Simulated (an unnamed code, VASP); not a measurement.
## Mo: VASP beside the unnamed code

```
Mo
1.0
     3.11500    0.00000    0.00000
     0.00000    3.11500    0.00000
     0.00000    0.00000   24.46000
Mo
9
Cartesian
  0.0000 0.0000 6.1829
  1.5575 1.5575 7.5336
  0.0000 0.0000 9.1281
  1.5575 1.5575 10.6840
  0.0000 0.0000 12.2300
  1.5575 1.5575 13.7760
  0.0000 0.0000 15.3319
  1.5575 1.5575 16.9264
  0.0000 0.0000 18.2771
```

Alike in both runs: functional LDA; k mesh 16 × 16 × 1; occupations methfessel-paxton of order 1, width 0.1 eV; no spin polarisation.

The unnamed code relaxed the structure, and its values are those at the end. VASP's run is a single point on that final structure, the one shown.

```csv
,VASP,unnamed code
version,VASP 6.6.1,unnamed code
potentials or method,"VASP PAW LDA potentials, release 64 (Mo_sv)","scalar-relativistic, plane waves, PAW"
plane-wave cutoff (eV),520,420
valence electrons in the cell,126,126
```

```tsv
	VASP	unnamed code	unnamed code less VASP
gap on the k mesh at the Fermi level (eV)	none	none	-
rms of the force components (eV/Å)	0.028	0.006	-0.0213
```

LDA's correlation is that of Perdew and Zunger in VASP and of Perdew and Wang (1992) in the unnamed code. A gap of «none» marks a metal or a gap that the smearing closes.

Time and hardware:

- unnamed code: 21 s of wall time on 4 threads of an AMD EPYC 9R45 (Zen 5), started by `dft run input.yaml --threads 4 --pin off --max-ram 12288MiB --backend cpu --events-out ev --progress --plain --runs-dir out`.

Each time is that of a single run on a shared host, so it is rough. The unnamed code's time covers its whole relaxation, of 5 steps. The unnamed code was a development build.
